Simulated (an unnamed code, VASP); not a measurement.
CsPbCl3: VASP beside the unnamed code

File INCAR:

```
ALGO = Normal
EDIFF = 1E-6
ENCUT = 520
GGA = CA
ISIF = 2
ISMEAR = 0
LASPH = True
LCHARG = False
LREAL = False
LWAVE = False
NBANDS = 30
NELM = 80
PREC = Accurate
SIGMA = 0.05
```

File KPOINTS:

```
k-points
0
Gamma
  6 6 6
```

The input POSCAR:

```
CsPbCl3
1.0
    5.4368500000      0.0000000000      0.0000000000
    0.0000000000      5.7731500000      0.0000000000
    0.0000000000      0.0000000000      5.6050000000
Cs Pb Cl
1 1 3
Direct
    0.0000000000      0.0000000000      0.0000000000
    0.5000000000      0.5000000000      0.5000000000
    0.0000000000      0.5000000000      0.5000000000
    0.5000000000      0.0000000000      0.5000000000
    0.5000000000      0.5000000000      0.0000000000
```

Input for the unnamed code:

```yaml
crystal:
  lattice:
    - [5.43685, 0.0, 0.0]
    - [0.0, 5.77315, 0.0]
    - [0.0, 0.0, 5.605]
  atoms:
    - { symbol: Cs, position: [0.0, 0.0, 0.0] }
    - { symbol: Pb, position: [0.5, 0.5, 0.5] }
    - { symbol: Cl, position: [0.0, 0.5, 0.5] }
    - { symbol: Cl, position: [0.5, 0.0, 0.5] }
    - { symbol: Cl, position: [0.5, 0.5, 0.0] }
basis:
  ecutwfc: 420
kpoints:
  mp_grid: { grid: [6, 6, 6] }
hamiltonian:
  xc: lda
scf:
  occupations: { method: gaussian, width: 0.05 }
output:
  forces: true
  stress: true
  eigenvalues: true
```

Change from the starting cell: strain -0.0300 x Voigt [1, -1, 0, 0, 0, 0], atoms carried along.

Alike in both runs: task single point; functional LDA; k mesh 6 × 6 × 6; occupations gaussian, width 0.05 eV; no spin polarisation.

|  | VASP | unnamed code |
| --- | --- | --- |
| version | VASP 6.6.1 | unnamed code |
| potentials or method | VASP PAW LDA potentials, release 64 (Cs_sv, Pb_d, Cl) | scalar-relativistic, plane waves, PAW |
| plane-wave cutoff (eV) | 520 | 420 |
| valence electrons in the cell | 44 | 44 |

|  | VASP | unnamed code | unnamed code less VASP |
| --- | --- | --- | --- |
| gap on the k mesh at the Fermi level (eV) | 1.45 | 1.48 | +0.028 |
| least direct gap on the mesh (eV) | 1.45 | 1.48 | +0.028 |
| pressure (GPa) | -1.0 | -1.0 | 0.00 |
| traceless stress, the component that is largest in VASP (GPa) | 1.64 | 1.63 | -0.012 |

LDA's correlation is that of Perdew and Zunger in VASP and of Perdew and Wang (1992) in the unnamed code.

Neither program's run includes spin-orbit coupling.

Run times:

|  | VASP | unnamed code |
| --- | --- | --- |
| wall time | not given | 21 s |
| run on | 1 core | 1 thread |
| processor | AMD EPYC 9R45 (Zen 5) | not recorded |
| launch command | `mpirun -np 1 vasp_std > vasp.out` | `dft run input.yaml --threads 1 --pin off --max-ram 1228MiB --backend cpu --events-out ev --progress --plain --runs-dir out` |

Each run was timed once on a shared host, so it is rough. A time includes anything else that the run computed. The unnamed code was a development build.
